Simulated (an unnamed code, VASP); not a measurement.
# Two plane-wave programs on Ti

```
CELL_PARAMETERS angstrom
-1.87072 1.53489 1.36955
1.53489 -1.87072 1.36955
3.40260 3.40260 -1.98462
ATOMIC_POSITIONS crystal
Ti 0.95841 0.04159 0.00000
Ti 0.79159 0.20841 0.50000
```

Alike in both runs: task single point; functional PBEsol; k mesh 16 × 16 × 8; occupations fermi-dirac, width 0.1 eV; no spin polarisation.

|  | VASP | unnamed code |
| --- | --- | --- |
| version | VASP 6.6.1 | unnamed code |
| potentials or method | VASP PAW PBE potentials, release 64 (Ti_sv) | plane waves (420 eV) with PAW, scalar-relativistic |
| plane-wave cutoff (eV) | 520 | 420 |
| valence electrons in the cell | 24 | 24 |

|  | VASP | unnamed code | unnamed code less VASP |
| --- | --- | --- | --- |
| pressure (GPa) | 18.3 | 18.9 | +0.60 |
| traceless stress, the component that is largest in VASP (GPa) | 0.32 | 0.31 | -0.008 |

VASP's potentials were made for PBE, not for PBEsol, and the unnamed code warns of the same on its side.

Cost of the runs:

- unnamed code: 8.2 s of wall time on 2 threads of an Arm Neoverse V2, started by `dft run input.yaml --threads 2 --pin off --max-ram 5120MiB --backend cpu --events-out ev --progress --plain --runs-dir out`.

Each run was timed once on a shared host, so it is rough. A run may also have computed things that aren't shown. The unnamed code was a development build.
